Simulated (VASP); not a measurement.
## Sn2Te3O: relaxation of cell and atoms with PBE

Crystal: Sn2Te3O.

```
CELL_PARAMETERS angstrom
-2.96654 2.96654 5.77191
2.96654 -2.96654 5.77191
2.96654 2.96654 -5.77191
ATOMIC_POSITIONS crystal
Sn 0.75000 0.25000 0.50000
Sn 0.25000 0.75000 0.50000
Te 0.66575 0.66575 0.00000
Te 0.33425 0.33425 0.00000
Te 0.00000 0.00000 0.00000
O 0.50000 0.50000 0.00000
```

The cell was generated, and may not be a known phase.

```
Program                : VASP 6.6.1
Task                   : relaxation of cell and atoms
Functional             : PBE
Potentials or basis    : VASP PAW PBE potentials, release 64 (Sn_d, Te, O)
Cutoff                 : 600 eV
k mesh                 : 4 × 4 × 4
Occupations            : gaussian, width 0.1 eV
Spin                   : no spin polarisation
Dipole correction      : no
Further INCAR settings : ALGO = Normal; EDIFF = 1e-07; IBRION = 2; EDIFFG = -0.04; NSW = 90; ISIF = 3
```

```
Relaxed volume                        : 32.05 Å³/atom
Relaxed cell                          : a = 6.709 Å, b = 6.709 Å, c = 6.709 Å, α = 125.65°, β = 125.65°, γ = 80.46°
Space group after relaxing (to 0.1 Å) : I4/mmm (No. 139)
Energy gained by relaxing             : 109.5 meV/atom
Ionic steps                           : 12
Pressure after relaxing               : 0.0 GPa
Largest force after relaxing          : 0.011 eV/Å
Band gap on the k mesh                : zero (bands 26 and 27 overlap by 0.98 eV)
```

Forces in eV/Å, atoms in the order of the input:
```
Sn   0.000  0.000  0.000
Sn   0.000  0.000  0.000
Te   0.000  0.000 -0.011
Te   0.000  0.000  0.011
Te   0.000  0.000  0.000
O    0.000  0.000  0.000
```

The path:
```
step  energy change (eV)  largest force (eV/Å)  pressure (GPa)  volume (Å³)
   1              0.0000                1.5685           -0.16       203.18
   2             -0.1543                0.3272           -1.20       202.18
   3             -0.1766                0.3729           -1.66       201.47
   4             -0.2590                0.3688           -1.42       199.31
   5             -0.4747                0.3397           -0.48       192.76
   6             -0.5106                0.6244            2.76       179.34
   7             -0.5895                0.2704            0.74       186.83
   8             -0.5982                0.3149            1.23       184.73
   9             -0.6327                0.1440            0.89       187.05
  10             -0.6537                0.1234            0.47       190.53
  11             -0.6538                0.1378            0.45       190.70
  12             -0.6570                0.0110            0.02       192.33
```

Final structure:
```cif
data_structure
_symmetry_space_group_name_H-M 'P 1'
_symmetry_Int_Tables_number 1
_cell_length_a 6.7088
_cell_length_b 6.7088
_cell_length_c 6.7088
_cell_angle_alpha 125.651
_cell_angle_beta 125.651
_cell_angle_gamma 80.462
_cell_volume 192.33
loop_
_atom_site_label
_atom_site_type_symbol
_atom_site_fract_x
_atom_site_fract_y
_atom_site_fract_z
_atom_site_occupancy
Sn1 Sn 0.75000 0.25000 0.50000 1
Sn2 Sn 0.25000 0.75000 0.50000 1
Te1 Te 0.69354 0.69354 0.00000 1
Te2 Te 0.30646 0.30646 0.00000 1
Te3 Te 0.00000 0.00000 0.00000 1
O1 O 0.50000 0.50000 0.00000 1
```

Levels at points of the mesh, in eV from the Fermi level:
```csv
k point,band 24,band 25,band 26,band 27,band 28,band 29
"(0.00, 0.00, 0.00)",-2.07,-0.79,-0.79,-0.17,0.15,1.83
"(0.50, 0.00, 0.00)",-1.42,-1.09,-0.56,0.09,1.33,1.65
"(0.50, 0.50, 0.00)",-0.77,-0.17,-0.11,0.44,0.56,0.71
"(0.50, 0.50, 0.50)",-1.30,-1.12,-0.71,-0.71,1.03,1.73
```

It took 33 min on 1 thread of Intel(R) Xeon(R) Platinum 8259CL CPU @ 2.50GHz (Skylake/Cascade Lake), with other jobs on the host, peak memory 0.61 GiB.

Caveat: spin-orbit coupling is left out, which moves the levels of the heavy elements.
